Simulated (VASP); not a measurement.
Runs of VASP 6.6.1 on Ir. The structure is that of space group P6_3/mmc (No. 194), or close to it. The cells are those of the table. This isn't the form of Ir at room conditions, which is fcc.

| cell | further INCAR settings | gap on the mesh (eV) | pressure (GPa) |
| --- | --- | --- | --- |
| a = 2.964, b = 2.964, c = 3.845 Å, angles 90.0, 90.0, 120.0°, 2 atoms | ALGO = Fast; EDIFF = 1e-07; NBANDS = 16 | none | 16.6 |
| a = 2.589, b = 2.589, c = 5.039 Å, angles 90.0, 90.0, 120.0°, 2 atoms | ALGO = Fast; EDIFF = 1e-06; NBANDS = 16 | none | 13.8 |
| a = 2.829, b = 2.829, c = 4.221 Å, angles 90.0, 90.0, 120.0°, 2 atoms | ALGO = Fast; EDIFF = 1e-06; NBANDS = 16 | none | 2.3 |
| a = 2.905, b = 2.905, c = 4.004 Å, angles 90.0, 90.0, 120.0°, 2 atoms | ALGO = Fast; EDIFF = 1e-06; NBANDS = 16 | none | (b) |
| a = 2.789, b = 2.789, c = 4.342 Å, angles 90.0, 90.0, 120.0°, 2 atoms | ALGO = Fast; EDIFF = 1e-06; NBANDS = 16 | none | (a) |

Alike in all rows: task single point; level PBE; potentials or basis VASP PAW PBE potentials, release 64 (Ir); no spin polarisation; k mesh 24 × 24 × 12; cutoff (eV) 520; smearing gaussian 0.15 eV.

Q: Fill in the values left out.

A: (a) 0.0; (b) 9.3.

Caveats: spin-orbit coupling is left out, which moves the levels of the heavy elements; the stress differs along the axes, from -0 to 50 GPa (at least some runs); the stress differs along the axes, from -31 to 36 GPa (at least some runs); the stress differs along the axes, from -6 to 19 GPa (at least some runs); the stress differs along the axes, from -5 to 38 GPa (at least some runs); the stress differs along the axes, from -4 to 9 GPa (at least some runs).

A k mesh can miss the band edges, and the runs leave out spin-orbit coupling on Ir.

A gap of «none» marks levels without a gap at the run's occupations.

Run times: 5 timed runs behind this (PBE single point; inputs of 2 atoms) took 1.8 to 2.1 min of wall time each (median 2 min), on one MPI rank of Intel Xeon 6975P-C (Granite Rapids). Launch command: `mpirun -np 1 vasp_std > vasp.out`. The hosts were shared with other jobs.
